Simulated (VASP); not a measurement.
# AgI (F-43m) in VASP: vibrations by perturbation theory with PBEsol

Aim: the vibrations by perturbation theory of AgI with PBEsol.

Program: VASP 6.6.1. These are calculated values, not measurements. Logs are shortened: lines on timing, memory, paths and dates and some standing lists are left out, and cuts for length are marked.

**1. The cell of the first run**

It takes space group F-43m (No. 216, cubic). The conventional cell has a = 6.450 Å, b = 6.450 Å, c = 6.450 Å, α = 90.00°, β = 90.00°, γ = 90.00°. Ag (site symmetry -43m) has 4 I at 2.79 Å within 3.7 Å. I (site symmetry -43m) has 4 Ag at 2.79 Å within 3.7 Å.

**2. Vibrations by perturbation theory, PBEsol**

Input file INCAR:

```
SYSTEM = AgI
  PREC = Accurate
  ENCUT = 500
  EDIFF = 1E-8
  ISMEAR = 0
  SIGMA = 0.01
  LREAL = .False.
  LASPH = .True.
  NELM = 120
  ALGO = Normal
  ISIF = 2
  LWAVE = .False.
  LCHARG = .False.
  GGA = PS
  IBRION = 8
  NSW = 1
  LEPSILON = .True.
  GGA_COMPAT = .False.
```

Input file KPOINTS:

```
regular mesh
0
Gamma
  8 8 8
  0 0 0
```

Input file POSCAR:

```
AgI
1.0
    0.0000000000      3.2250960262      3.2250960262
    3.2250960262      0.0000000000      3.2250960262
    3.2250960262      3.2250960262      0.0000000000
Ag I
1 1
Direct
    0.0000000000      0.0000000000      0.0000000000
    0.2500000000      0.2500000000      0.2500000000
```

Potentials or basis: VASP PAW PBE potentials, release 64 (Ag, I).

The run is started by

```sh
$ cat potpaw_PBE.64/Ag/POTCAR potpaw_PBE.64/I/POTCAR > POTCAR
$ mpirun -np 1 vasp_std > vasp.out
```

OUTCAR:

```text
SYSTEM = AgI
   PREC = Accurate
   ENCUT = 500
   EDIFF = 1E-8
   ISMEAR = 0
   LREAL = .False.
   LASPH = .True.
   NELM = 120
   ISIF = 2
   GGA = PS
   IBRION = 8
   NSW = 1
   LEPSILON = .True.

 ion  position               nearest neighbor table
   1  0.000  0.000  0.000-   2 2.79   2 2.79   2 2.79   2 2.79
   2  0.250  0.250  0.250-   1 2.79   1 2.79   1 2.79   1 2.79

  LATTYP: Found a face centered cubic cell.
 ALAT       =     6.4501920524

  Lattice vectors:

 A1 = (   0.0000000000,   3.2250960262,   3.2250960262)
 A2 = (   3.2250960262,   0.0000000000,   3.2250960262)
 A3 = (   3.2250960262,   3.2250960262,   0.0000000000)

Analysis of symmetry for initial positions (statically):
=====================================================================
 Subroutine PRICEL returns:
 Original cell was already a primitive cell.

 Routine SETGRP: Setting up the symmetry group for a
 face centered cubic supercell.

 Subroutine GETGRP returns: Found 24 space group operations
 (whereof 24 operations were pure point group operations)
 out of a pool of 48 trial point group operations.

The static configuration has the point symmetry T_d .

Analysis of symmetry for dynamics (positions and initial velocities):
=====================================================================
 Subroutine PRICEL returns:
 Original cell was already a primitive cell.

 Routine SETGRP: Setting up the symmetry group for a
 face centered cubic supercell.

 Subroutine GETGRP returns: Found 24 space group operations
 (whereof 24 operations were pure point group operations)
 out of a pool of 48 trial point group operations.

The dynamic configuration has the point symmetry T_d .

 Subroutine INISYM returns: Found 24 space group operations
 (whereof 24 operations are pure point group operations),
 and found     1 'primitive' translations

----------------------------------------------------------------------------------------

                                     Primitive cell

  volume of cell :      67.0900

  direct lattice vectors                    reciprocal lattice vectors
     0.000000000  3.225096026  3.225096026    -0.155034143  0.155034143  0.155034143
     3.225096026  0.000000000  3.225096026     0.155034143 -0.155034143  0.155034143
     3.225096026  3.225096026  0.000000000     0.155034143  0.155034143 -0.155034143

  length of vectors
     4.560974540  4.560974540  4.560974540     0.268527013  0.268527013  0.268527013

  position of ions in fractional coordinates (direct lattice)
     0.000000000  0.000000000  0.000000000
     0.250000000  0.250000000  0.250000000

  ion indices of the primitive-cell ions
   primitive index   ion index
                 1           1
                 2           2

----------------------------------------------------------------------------------------

 KPOINTS: regular mesh

Automatic generation of k-mesh.
 Grid dimensions read from file:
 generate k-points for:    8    8    8

 Generating k-lattice:

  Cartesian coordinates                     Fractional coordinates (reciprocal lattice)
[... 534 lines left out ...]
  ---------------------------------------------------
  ---------------------------------------------------
  free energy    TOTEN  =        -0.93025518 eV

  energy without entropy =       -0.93025518

------------------------ aborting loop because EDIFF is reached ----------------------------------------

--------------------------------------- Ionic step        2  -------------------------------------------

------------------------ aborting loop because EDIFF is reached ----------------------------------------

--------------------------------------- Ionic step        3  -------------------------------------------

------------------------ aborting loop because EDIFF is reached ----------------------------------------

 PIEZOELECTRIC TENSOR FIELD DIRECTION 3  (e Angst)
 -----------------------------------------------------------------------------
    -0.00127 -1.30872  0.00000           (  0.00000  0.06411  0.00000)
    -1.30872 -0.00127  0.00000           (  0.06411  0.00000  0.00000)
     0.00000  0.00000 -0.00031           (  0.00000  0.00000 -0.00000)

 PIEZOELECTRIC TENSOR FIELD DIRECTION 3  (C/m^2)
 -----------------------------------------------------------------------------
    -0.00030 -0.31254  0.00000
    -0.31254 -0.00030  0.00000
     0.00000  0.00000 -0.00007

--------------------------------------- Ionic step        4  -------------------------------------------

------------------------ aborting loop because EDIFF is reached ----------------------------------------

[... ionic steps 5 to 6 ...]

--------------------------------------- Ionic step        7  -------------------------------------------

 Free energy of the ion-electron system (eV)
  ---------------------------------------------------
  ---------------------------------------------------
  free energy    TOTEN  =        -0.08119634 eV

  energy without entropy =       -0.08119634

------------------------ aborting loop because EDIFF is reached ----------------------------------------

 INTERNAL STRAIN TENSOR  FOR ION    2  DIRECTION 1   (eV/Angst):
 -----------------------------------------------------------------------------
     0.00108  0.00000  0.00000
     0.00000  0.00714 -4.07031
     0.00000 -4.07031  0.00714

 MACROSCOPIC STATIC DIELECTRIC TENSOR (including local field effects in DFT)
 ------------------------------------------------------
           5.688250     0.000000     0.000000
          -0.000000     5.688250     0.000000
          -0.000000     0.000000     5.688250
 ------------------------------------------------------

 PIEZOELECTRIC TENSOR (including local field effects)  for field in x, y, z        (e  Angst)
          XX          YY          ZZ          XY          YZ          ZX
  --------------------------------------------------------------------------------
  x    -0.00000    -0.00000    -0.00000     0.00000    -1.33381     0.00000
  y     0.00000    -0.00000     0.00000     0.00000     0.00000    -1.33381
  z     0.00000     0.00000    -0.00000    -1.33381     0.00000     0.00000

 PIEZOELECTRIC TENSOR (including local field effects)  for field in x, y, z        (C/m^2)
          XX          YY          ZZ          XY          YZ          ZX
  --------------------------------------------------------------------------------
  x    -0.00000    -0.00000    -0.00000     0.00000    -0.31853     0.00000
  y     0.00000    -0.00000     0.00000     0.00000     0.00000    -0.31853
  z     0.00000     0.00000    -0.00000    -0.31853     0.00000     0.00000

 BORN EFFECTIVE CHARGES (including local field effects) (in |e|, cummulative output)
 ---------------------------------------------------------------------------------
 ion    1
    1     1.22199     0.00000     0.00000
    2     0.00000     1.22199     0.00000
    3     0.00000     0.00000     1.22199
 ion    2
    1    -1.22199    -0.00000    -0.00000
    2    -0.00000    -1.22199    -0.00000
    3    -0.00000    -0.00000    -1.22199

 INTERNAL STRAIN TENSOR FOR ION    2 for displacements in x,y,z  (eV/Angst):
          X           Y           Z          XY          YZ          ZX
  --------------------------------------------------------------------------------
  x     0.00000     0.00000     0.00000     0.00000    -4.07031     0.00000
  y     0.00000     0.00000     0.00000     0.00000     0.00000    -4.07031
  z     0.00000     0.00000     0.00000    -4.07031     0.00000     0.00000

 SECOND DERIVATIVES (NOT SYMMETRIZED)
 ------------------------------------
               1X          1Y          1Z          2X          2Y          2Z
  1X    -2.425774    0.000000    0.000000    2.425774    0.000000    0.000000
  1Y     0.000000   -2.425774    0.000000    0.000000    2.425774    0.000000
  1Z     0.000000    0.000000   -2.425774    0.000000    0.000000    2.425774
  2X     2.432706    0.000000    0.000000   -2.432706    0.000000    0.000000
  2Y     0.000000    2.432706    0.000000    0.000000   -2.432706    0.000000
  2Z     0.000000    0.000000    2.432706    0.000000    0.000000   -2.432706

 Eigenvectors and eigenvalues of the dynamical matrix
 ----------------------------------------------------

   1 f  =    3.190804 THz    20.048413 2PiTHz  106.433765 cm-1    13.196099 meV
             X         Y         Z           dx          dy          dz
      0.000000  0.000000  0.000000    -0.734733    0.000000    0.000000
      1.612548  1.612548  1.612548     0.678356    0.000000    0.000000
[... 21 lines left out ...]
   6 f/i=    0.002269 THz     0.014257 2PiTHz    0.075690 cm-1     0.009384 meV
             X         Y         Z           dx          dy          dz
      0.000000  0.000000  0.000000     0.000000    0.670135   -0.105295
      1.612548  1.612548  1.612548     0.000000    0.725828   -0.114046

--------------------------------------------------------------------------------------------------------

 MACROSCOPIC STATIC DIELECTRIC TENSOR IONIC CONTRIBUTION
 ------------------------------------------------------
           1.657950     0.000000     0.000000
           0.000000     1.657950     0.000000
           0.000000     0.000000     1.657950
 ------------------------------------------------------

 ELASTIC MODULI CONTR FROM IONIC RELAXATION (kBar)
 Direction    XX          YY          ZZ          XY          YZ          ZX
 --------------------------------------------------------------------------------
 XX           0.0000      0.0000      0.0000      0.0000      0.0000      0.0000
 YY           0.0000      0.0000      0.0000      0.0000      0.0000      0.0000
 ZZ           0.0000      0.0000      0.0000      0.0000      0.0000      0.0000
 XY           0.0000      0.0000      0.0000   -178.3937      0.0000      0.0000
 YZ           0.0000      0.0000      0.0000      0.0000   -178.3937      0.0000
 ZX           0.0000      0.0000      0.0000      0.0000      0.0000   -178.3937
 --------------------------------------------------------------------------------

 PIEZOELECTRIC TENSOR IONIC CONTR  for field in x, y, z        (C/m^2)
          XX          YY          ZZ          XY          YZ          ZX
  --------------------------------------------------------------------------------
  x     0.00000     0.00000     0.00000     0.00000     0.51174     0.00000
  y     0.00000     0.00000     0.00000     0.00000     0.00000     0.51174
  z     0.00000     0.00000     0.00000     0.51174     0.00000     0.00000
```

Wall time 9.5 min (1 thread of AMD EPYC 7R43 (Zen 3), shared host); peak memory 0.36 GiB.

Results:

```
Electronic dielectric tensor (diagonal)                 : 5.69
Born charges (mean of the diagonal)                     : Ag +1.22; I -1.22 e
Highest phonon frequency at Γ, LO-TO splitting left out : 106 cm⁻¹
```

Phonon frequencies in cm⁻¹ (negative: imaginary):
```csv
q point,frequencies
"(0.000, 0.000, 0.000)",0 0 0 106 106 106
```

Electronic dielectric tensor:
```
5.69 0.00 0.00
0.00 5.69 0.00
0.00 0.00 5.69
```

Born effective charge tensors (e):
atom 1, Ag
```
1.22 0.00 0.00
0.00 1.22 0.00
0.00 0.00 1.22
```
atom 2, I
```
-1.22  0.00  0.00
 0.00 -1.22  0.00
 0.00  0.00 -1.22
```

Caveat: spin-orbit coupling is left out, which moves the levels of the heavy elements.
